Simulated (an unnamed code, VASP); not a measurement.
**Au in VASP and in the unnamed code**

File INCAR:

```
ALGO     = Normal         # electronic algorithm
EDIFF    = 1E-7           # SCF threshold, eV
EDIFFG   = -0.025         # ionic threshold
ENCUT    = 500            # plane-wave cutoff, eV
GGA      = PE             # functional
GGA_COMPAT= F            
IBRION   = 2              # ionic algorithm
ISIF     = 3              # what is computed and relaxed
ISMEAR   = 0              # smearing method
LASPH    = T              # aspherical terms in the spheres
LCHARG   = F              # write CHGCAR
LREAL    = F              # projectors in reciprocal space
LWAVE    = F              # write WAVECAR
NELM     = 120            # most SCF steps
NELMIN   = 4            
NSW      = 90             # ionic steps
PREC     = Accurate       # precision mode
SIGMA    = 0.1            # smearing width, eV
```

File KPOINTS:

```
k-points
0
Gamma
  10 10 10
```

File POSCAR:

```
Au
1.0
    3.9801441321      0.0000000000      0.0000000000
    0.0000000000      3.9801441321      0.0000000000
    0.0000000000      0.0000000000      3.9801441321
Au
3
Direct
    0.0000000000      0.5000000000      0.5000000000
    0.5000000000      0.0000000000      0.5000000000
    0.5000000000      0.5000000000      0.0000000000
```

Input for the unnamed code:

```yaml
crystal:
  lattice:
    - [3.9801441321, 0.0, 0.0]
    - [0.0, 3.9801441321, 0.0]
    - [0.0, 0.0, 3.9801441321]
  atoms:
    - { symbol: Au, position: [0.0, 0.5, 0.5] }
    - { symbol: Au, position: [0.5, 0.0, 0.5] }
    - { symbol: Au, position: [0.5, 0.5, 0.0] }
basis:
  ecutwfc: 420
kpoints:
  mp_grid: { grid: [10, 10, 10] }
hamiltonian:
  xc: pbe
scf:
  occupations: { method: gaussian, width: 0.1 }
output:
  forces: true
  stress: true
  eigenvalues: true
  write_density: true
  write_potential: true
  elf: true
  volumetric_format: npy
relax:
  adjacent_minimum: "off"
  f_tol: 0.025
  max_steps: 70
  cell: { stress_tol: 0.12 }
```

Alike in both runs: task relaxation of cell and atoms; functional PBE; k mesh 10 × 10 × 10; occupations gaussian, width 0.1 eV; no spin polarisation.

|  | VASP | unnamed code |
| --- | --- | --- |
| version | VASP 6.6.1 | unnamed code |
| potentials or method | VASP PAW PBE potentials, release 64 (Au) | scalar-relativistic, plane waves, PAW |
| plane-wave cutoff (eV) | 500 | 420 |
| valence electrons in the cell | 33 | 57 |

The unnamed code gave:

| Quantity | Value |
| --- | --- |
| gap on the k mesh at the Fermi level, each at its own relaxed structure (eV) | none |
| relaxed volume (Å³/atom) | 21.05 |
| relaxed length of the cell vector where the two differ most in proportion (Å) | 3.982 |

Question: Which values does VASP return?

Answer: gap on the k mesh at the Fermi level, each at its own relaxed structure (eV): none; relaxed volume (Å³/atom): 21.02; relaxed length of the cell vector where the two differ most in proportion (Å): 3.980.

A gap of «none» marks a metal or a gap that the smearing closes. VASP's potentials hold 33 valence electrons a cell and the unnamed code's 57, so a difference there can come from the potentials and not from the codes.

Neither program's run includes spin-orbit coupling. Noted on VASP's run: the relaxation stopped at its first step, so nothing moved.

Cost of the runs:

- unnamed code: 8.6 s of wall time on 2 threads of an Intel Xeon Platinum 8488C (Sapphire Rapids), started by `dft run input.yaml --threads 2 --pin off --max-ram 5120MiB --backend cpu --events-out ev --progress --plain --runs-dir out`.

Each run was timed once on a shared host, so it is rough. The unnamed code's time covers its whole relaxation, of 4 steps. The unnamed code was a development build. These times show the scale of the cost.
